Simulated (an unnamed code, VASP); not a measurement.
# Two plane-wave programs on TaZn2B3

```
Ta Zn B
1.0
     3.00975    0.00000    0.00000
     0.00000    3.00975    0.00000
     0.00000    0.00000    7.26099
Ta Zn B
1 2 3
Direct
  0.00000 0.00000 0.00000
  0.00000 0.00000 0.34542
  0.00000 0.00000 0.65458
  0.50000 0.50000 0.24037
  0.50000 0.50000 0.50000
  0.50000 0.50000 0.75963
```

Change from the starting cell: species swapped into the Al3Ni2Pt type (P4/mmm, No. 123).

Alike in both runs: functional PBE; k mesh 6 × 6 × 4; occupations gaussian, width 0.1 eV; no spin polarisation.

The unnamed code relaxed the structure, and its values are those at the end. VASP's run is a single point on that final structure, the one shown.

|  | VASP | unnamed code |
| --- | --- | --- |
| version | VASP 6.6.1 | unnamed code |
| potentials or method | VASP PAW PBE potentials, release 64 (Ta_pv, Zn, B) | scalar-relativistic, plane waves, PAW |
| plane-wave cutoff (eV) | 520 | 420 |
| valence electrons in the cell | 44 | 46 |

```csv
,VASP,unnamed code,unnamed code less VASP
gap on the k mesh at the Fermi level (eV),none,none,-
pressure (GPa),0.5,0.0,-0.52
rms of the force components (eV/Å),0.017,0.005,-0.0121
```

A gap of «none» marks a metal or a gap that the smearing closes. VASP's potentials hold 44 valence electrons a cell and the unnamed code's 46, so a difference there can come from the potentials and not from the codes.

Spin-orbit coupling is off throughout.

Cost of the runs:

- unnamed code: 19 s of wall time on 1 thread of an Arm Neoverse V1, started by `dft run input.yaml --threads 1 --pin off --max-ram 2560MiB --backend cpu --events-out ev --progress --plain --runs-dir out`.

Each run was timed once on a shared host, so it is rough. The unnamed code's time covers its whole relaxation, of 4 steps. The unnamed code was a development build.
